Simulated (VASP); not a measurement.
# P (Im-3m) in VASP: notebook

P is run at these levels: r2SCAN, LDA, PBEsol; tasks: single point.

Everything below comes from runs of VASP 6.6.1. Logs are shortened: lines on timing, memory, paths and dates and some standing lists are left out, and cuts for length are marked.

**1. The cell of the first run**

It takes space group Im-3m (No. 229, cubic). The conventional cell has a = 3.055 Å, b = 3.055 Å, c = 3.055 Å, α = 90.00°, β = 90.00°, γ = 90.00°. P (site symmetry m-3m) has 14 P at 2.65 to 3.06 Å within 3.5 Å.

This isn't the form of P at room conditions, which is orthorhombic.

**2. Single point, r2SCAN**

POSCAR reads:

```
P
1.0
   -1.5275947217      1.5275947217      1.5275947217
    1.5275947217     -1.5275947217      1.5275947217
    1.5275947217      1.5275947217     -1.5275947217
P
1
Direct
    0.0000000000      0.0000000000      0.0000000000
```

INCAR.step1 reads:

```
PREC     = Accurate       # precision mode
ENCUT    = 550            # plane-wave cutoff, eV
ISMEAR   = -1             # smearing method
SIGMA    = 0.03           # smearing width, eV
LREAL    = False          # projectors in reciprocal space
LASPH    = True           # aspherical terms in the spheres
NELM     = 120            # most SCF steps
NBANDS   = 8              # bands
GGA      = PE             # functional
ALGO     = Normal         # electronic algorithm
EDIFF    = 1E-5           # SCF threshold, eV
LWAVE    = True           # write WAVECAR
LCHARG   = False          # write CHGCAR
GGA_COMPAT= False
```

INCAR.step2 reads:

```
PREC     = Accurate       # precision mode
ENCUT    = 550            # plane-wave cutoff, eV
EDIFF    = 1E-6           # SCF threshold, eV
ISMEAR   = -1             # smearing method
SIGMA    = 0.03           # smearing width, eV
LREAL    = False          # projectors in reciprocal space
LASPH    = True           # aspherical terms in the spheres
NELM     = 120            # most SCF steps
ALGO     = Normal         # electronic algorithm
ISIF     = 2              # what is computed and relaxed
LWAVE    = False          # write WAVECAR
LCHARG   = False          # write CHGCAR
METAGGA  = R2SCAN         # meta-GGA
LMIXTAU  = True         
NBANDS   = 8              # bands
ISTART   = 1            
GGA_COMPAT= False
```

KPOINTS reads:

```
regular mesh
0
Gamma
  16 16 16
```

Potentials or basis: VASP PAW PBE potentials, release 64 (P).

Command:

```
cat potpaw_PBE.64/P/POTCAR > POTCAR
cp INCAR.step1 INCAR
mpirun -np 1 vasp_std > vasp.out
cp INCAR.step2 INCAR
mpirun -np 1 vasp_std > vasp.out
```

OUTCAR:

```text
PREC = Accurate
   ENCUT = 550
   EDIFF = 1E-6
   ISMEAR = -1
   LREAL = False
   LASPH = True
   NELM = 120
   ISIF = 2
   METAGGA = R2SCAN
   ISTART = 1

 ion  position               nearest neighbor table
   1  0.000  0.000  0.000-

  LATTYP: Found a body centered cubic cell.
 ALAT       =     3.0551894434

  Lattice vectors:

 A1 = (  -1.5275947217,   1.5275947217,   1.5275947217)
 A2 = (   1.5275947217,  -1.5275947217,   1.5275947217)
 A3 = (   1.5275947217,   1.5275947217,  -1.5275947217)

Analysis of symmetry for initial positions (statically):
=====================================================================
 Subroutine PRICEL returns:
 Original cell was already a primitive cell.

 Routine SETGRP: Setting up the symmetry group for a
 body centered cubic supercell.

 Subroutine GETGRP returns: Found 48 space group operations
 (whereof 48 operations were pure point group operations)
 out of a pool of 48 trial point group operations.

The static configuration has the point symmetry O_h .

Analysis of symmetry for dynamics (positions and initial velocities):
=====================================================================
 Subroutine PRICEL returns:
 Original cell was already a primitive cell.

 Routine SETGRP: Setting up the symmetry group for a
 body centered cubic supercell.

 Subroutine GETGRP returns: Found 48 space group operations
 (whereof 48 operations were pure point group operations)
 out of a pool of 48 trial point group operations.

The dynamic configuration has the point symmetry O_h .

 Subroutine INISYM returns: Found 48 space group operations
 (whereof 48 operations are pure point group operations),
 and found     1 'primitive' translations

----------------------------------------------------------------------------------------

                                     Primitive cell

  volume of cell :      14.2588

  direct lattice vectors                    reciprocal lattice vectors
    -1.527594722  1.527594722  1.527594722     0.000000000  0.327311945  0.327311945
     1.527594722 -1.527594722  1.527594722     0.327311945  0.000000000  0.327311945
     1.527594722  1.527594722 -1.527594722     0.327311945  0.327311945  0.000000000

  length of vectors
     2.645871671  2.645871671  2.645871671     0.462888992  0.462888992  0.462888992

  position of ions in fractional coordinates (direct lattice)
     0.000000000  0.000000000  0.000000000

  ion indices of the primitive-cell ions
   primitive index   ion index
                 1           1

----------------------------------------------------------------------------------------

 KPOINTS: regular mesh

Automatic generation of k-mesh.
 Grid dimensions read from file:
 generate k-points for:   16   16   16

 Generating k-lattice:

  Cartesian coordinates                     Fractional coordinates (reciprocal lattice)
     0.000000000  0.020456997  0.020456997     0.062500000  0.000000000  0.000000000
     0.020456997  0.000000000  0.020456997     0.000000000  0.062500000  0.000000000
     0.020456997  0.020456997  0.000000000     0.000000000  0.000000000  0.062500000

  Length of vectors
     0.028930562  0.028930562  0.028930562

  Shift w.r.t. Gamma in fractional coordinates (k-lattice)
     0.000000000  0.000000000  0.000000000

 Subroutine IBZKPT returns following result:
 ===========================================

 Found    145 irreducible k-points:

 Following reciprocal coordinates:
            Coordinates               Weight
  0.000000  0.000000  0.000000      1.000000
  0.062500  0.000000  0.000000     12.000000
  0.125000  0.000000  0.000000     12.000000
  0.187500  0.000000  0.000000     12.000000
  0.250000  0.000000  0.000000     12.000000
  0.312500  0.000000  0.000000     12.000000
[... 16 lines left out ...]
  0.187500  0.187500  0.000000     24.000000
  0.250000  0.187500  0.000000     48.000000
 [... further k-points ...]
   k-points           NKPTS =    145   k-points in BZ     NKDIM =    145   number of bands    NBANDS=      8
   number of dos      NEDOS =    301   number of ions     NIONS =      1
   total plane-waves  NPLWV =   8000
   dimension x,y,z NGX =    20 NGY =   20 NGZ =   20
   dimension x,y,z NGXF=    40 NGYF=   40 NGZF=   40
   ions per type =               1
   NGX,Y,Z   is equivalent  to a cutoff of  12.57, 12.57, 12.57 a.u.
   NGXF,Y,Z  is equivalent  to a cutoff of  25.13, 25.13, 25.13 a.u.
 SYSTEM =  unknown system
   PREC   = accura    normal or accurate (medium, high low for compatibility)
   ISTART =      1    job   : 0-new  1-cont  2-samecut
   ICHARG =      0    charge: 1-file 2-atom 10-const
   ISPIN  =      1    spin polarized calculation?
   LNONCOLLINEAR =      F non collinear calculations
   LSORBIT =      F    spin-orbit coupling
   LASPH  =      T    aspherical Exc in radial PAW
   ENCUT  =  550.0 eV  40.42 Ry    6.36 a.u.   5.06  5.06  5.06*2*pi/ulx,y,z
   NELM   =    120;   NELMIN=  2; NELMDL=  0     # of ELM steps
   EDIFF  = 0.1E-05   stopping-criterion for ELM
   LREAL  =      F    real-space projection
   EDIFFG = 0.1E-04   stopping-criterion for IOM
   NSW    =      0    number of steps for IOM
   IBRION =     -1    ionic relax: 0-MD 1-quasi-New 2-CG
   NFREE  =      0    steps in history (QN), initial steepest desc. (CG)
   ISIF   =      2    stress and relaxation
   ISYM   =      2    0-nonsym 1-usesym 2-fastsym
   POTIM  = 0.5000    time-step for ionic-motion
   TEBEG  =    0.0;   TEEND  =   0.0 temperature during run
   PSTRESS=    0.0 pullay stress
   NELECT =       5.0000    total number of electrons
   NUPDOWN=      -1.0000    fix difference up-down
   EMIN   =  10.00;   EMAX   =-10.00  energy-range for DOS
   EFERMI =   0.00;   METHOD = LEGACY
   ISMEAR =    -1;   SIGMA  =   0.03  broadening in eV -4-tet -1-fermi 0-gaus
   EFERMI_NEDOS =   21; number of points for ismear=-14 and -15
   IALGO  =     38    algorithm
   IMIX   =      4    mixing-type and parameters
     AMIX     =   0.40;   BMIX     =  1.00
     AMIX_MAG =   1.60;   BMIX_MAG =  1.00
  volume/ion in A,a.u.               =      14.26        96.22
  Fermi-wavevector in a.u.,A,eV,Ry     =   1.154436  2.181569 18.132803  1.332723
  Thomas-Fermi vector in A             =   2.291073
   LORBIT       =      0    0 simple, 1 ext, 2 COOP (PROOUT), +10 PAW based schemes
   METAGGA = R2SCAN    functional components
   LHFCALC =     F    Hartree Fock is set to
   AEXX    =    0.0000 exact exchange contribution
   IVDW    =     0    specifies the selected vdW correction
   LEPSILON=     F    determine dielectric tensor
   LRPA    =     F    only Hartree local field effects (RPA)
 non-spin polarized calculation
  energy-cutoff  :      550.00
  volume of cell :       14.26
 maximum number of plane-waves:       430
   NGX = 11   NGY = 11   NGZ = 11

 number of electron       5.0000002 magnetization

 Free energy of the ion-electron system (eV)
  ---------------------------------------------------
  ext. energy  EPLUGINS =         0.00000000
  ---------------------------------------------------
  free energy    TOTEN  =        -8.05331712 eV

  energy without entropy =       -8.05151624  energy(sigma->0) =       -8.05241668

 E-fermi :   9.9292     XC(G=0): -12.2402

 val. band max:        9.9043998306   @ k =  -0.2500   0.2500   0.0625
 cond. band min:       9.9515456182   @ k =  -0.4375   0.4375   0.1875
 fundamental gap:      0.0471457876
 Fermi energy:         9.9292447277

 k-point     1 :       0.0000    0.0000    0.0000
  band No.  band energies     occupation
      1      -7.3513      2.00000
      2      17.5372      0.00000
      3      17.5372      0.00000
      4      17.5372      0.00000
      5      22.5489      0.00000
      6      22.5489      0.00000
      7      22.5489      0.00000
      8      27.0125      0.00000

 k-point     2 :       0.0625    0.0000    0.0000
  band No.  band energies     occupation
      1      -7.2272      2.00000
      2      16.7125      0.00000
      3      17.0605      0.00000
      4      17.4621      0.00000
      5      22.1997      0.00000
      6      22.7223      0.00000
      7      23.2446      0.00000
      8      26.2232      0.00000

 k-point     3 :       0.1250    0.0000    0.0000
  band No.  band energies     occupation
      1      -6.8556      2.00000
      2      14.7668      0.00000
      3      16.0783      0.00000
      4      17.2464      0.00000
      5      21.3713      0.00000
      6      22.5410      0.00000
      7      24.8797      0.00000
      8      25.6522      0.00000

 k-point     4 :       0.1875    0.0000    0.0000
  band No.  band energies     occupation
      1      -6.2386      2.00000
      2      12.3556      0.00000
      3      15.0540      0.00000
      4      16.9226      0.00000
      5      20.4029      0.00000
      6      21.6718      0.00000
      7      26.0920      0.00000
      8      26.6822      0.00000

 k-point     5 :       0.2500    0.0000    0.0000
  band No.  band energies     occupation
      1      -5.3804      2.00000
      2       9.8191      1.95033
      3      14.1512      0.00000
      4      16.5461      0.00000
      5      19.4940      0.00000
      6      20.7176      0.00000
      7      26.9602      0.00000
      8      27.0326      0.00000
[... 177 lines left out ...]
 k-point    22 :       0.4375    0.1250    0.0000
  band No.  band energies     occupation
      1      -0.2021      2.00000
      2       2.0453      2.00000
      3      10.2136      0.00015
      4      13.9738      0.00000
      5      19.3174      0.00000
      6      21.8337      0.00000
      7      28.9426      0.00000
      8      28.9572      0.00000

 k-point    23 :       0.1875    0.1875    0.0000
  band No.  band energies     occupation
      1      -4.0464      2.00000
      2       8.5314      2.00000
      3      10.2899      0.00001
      4      14.6268      0.00000
      5      20.6554      0.00000
      6      22.5951      0.00000
      7      26.4657      0.00000
      8      28.1096      0.00000

 k-point    24 :       0.2500    0.1875    0.0000
  band No.  band energies     occupation
      1      -2.8567      2.00000
      2       6.6516      2.00000
      3       9.1144      2.00000
      4      14.1067      0.00000
      5      20.5793      0.00000
      6      22.8708      0.00000
      7      26.9465      0.00000
      8      29.0890      0.00000

 [... further k-points ...]

------------------------ aborting loop because EDIFF is reached ----------------------------------------

  FORCE on cell =-STRESS in cart. coord.  units (eV):
  Direction    XX          YY          ZZ          XY          YZ          ZX
  --------------------------------------------------------------------------------------
  -------------------------------------------------------------------------------------
  Total        0.0266947      0.0266947      0.0266947      0.0000000      0.0000000      0.0000000
  in kB        2.9995178      2.9995178      2.9995178      0.0000000      0.0000000      0.0000000
  external PRESSURE =       2.9995178 kB  Pullay stress =       0.0000000 kB

 VOLUME and BASIS-vectors are now :
 -----------------------------------------------------------------------------
  energy-cutoff  :      550.00
  volume of cell :       14.26
      direct lattice vectors                 reciprocal lattice vectors
    -1.527594722  1.527594722  1.527594722     0.000000000  0.327311945  0.327311945
     1.527594722 -1.527594722  1.527594722     0.327311945  0.000000000  0.327311945
     1.527594722  1.527594722 -1.527594722     0.327311945  0.327311945  0.000000000

 POSITION                                       TOTAL-FORCE (eV/Angst)
 -----------------------------------------------------------------------------------
      0.00000      0.00000      0.00000        -0.000000      0.000000     -0.000000
 -----------------------------------------------------------------------------------
    total drift:                                0.000000      0.000000     -0.000000

  FREE ENERGIE OF THE ION-ELECTRON SYSTEM (eV)
  ---------------------------------------------------
  free  energy   TOTEN  =        -8.0533171211 eV

  energy  without entropy=       -8.0515162438  energy(sigma->0) =       -8.05241668
```

Wall time 32 s (1 thread of Intel Xeon 8481C, shared host); peak memory 0.13 GiB.

What came out:

```yaml
Free_energy: -8.0533 eV
Pressure: 0.3 GPa
Band_gap_on_the_k_mesh: zero (an odd number of electrons rules out a gap without spin polarisation)
```

Levels at points of the mesh, in eV from the Fermi level:
```csv
k point,band 1,band 2,band 3,band 4,band 5,band 6
"(0.00, 0.00, 0.00)",-17.28,7.61,7.61,7.61,12.62,12.62
"(0.50, 0.00, 0.00)",-10.46,-8.24,2.54,5.69,7.79,8.94
"(0.50, 0.50, 0.50)",-4.23,-2.82,-2.82,-2.82,2.83,2.83
```

Caveat: the PAW data sets were made with another functional, which shifts forces and pressure a little; an odd number of electrons without spin polarisation forces a metal; a magnetic or distorted state may lie lower.

**3. Single point, LDA**

INCAR reads:

```
  PREC = Accurate
  ENCUT = 500
  EDIFF = 1E-6
  ISMEAR = -1
  SIGMA = 0.03
  LREAL = False
  LASPH = True
  NELM = 120
  ALGO = Normal
  ISIF = 2
  LWAVE = False
  LCHARG = False
  NBANDS = 8
  GGA_COMPAT = False
```

KPOINTS is that of step 2.

POSCAR is that of step 2.

Potentials or basis: VASP PAW LDA potentials, release 64 (P).

Command:

```
cat potpaw_LDA.64/P/POTCAR > POTCAR
mpirun -np 1 vasp_std > vasp.out
```

Run time: 8.8 s. Hardware: 1 thread of Intel Xeon 8481C, shared host; peak memory 0.12 GiB.

The run converged. Its results:

```yaml
Free_energy: -5.4637 eV
Pressure: -4.8 GPa
Band_gap_on_the_k_mesh: zero (an odd number of electrons rules out a gap without spin polarisation)
```

Levels at points of the mesh, in eV from the Fermi level:
| k point | band 1 | band 2 | band 3 | band 4 | band 5 | band 6 | band 7 | band 8 |
| --- | --- | --- | --- | --- | --- | --- | --- | --- |
| (0.00, 0.00, 0.00) | -16.34 | 7.08 | 7.08 | 7.08 | 12.04 | 12.04 | 12.04 | 15.95 |
| (0.50, 0.00, 0.00) | -9.91 | -7.80 | 2.44 | 5.22 | 7.43 | 8.24 | 19.39 | 19.43 |
| (0.50, 0.50, 0.50) | -4.19 | -2.57 | -2.57 | -2.57 | 2.46 | 2.46 | 23.53 | 23.53 |

Caveat: the cell stands under tension; an odd number of electrons without spin polarisation forces a metal; a magnetic or distorted state may lie lower.

(Continued in part 2 of 2.)

The gap in the log of VASP goes by the Fermi energy; the results here count the filled bands.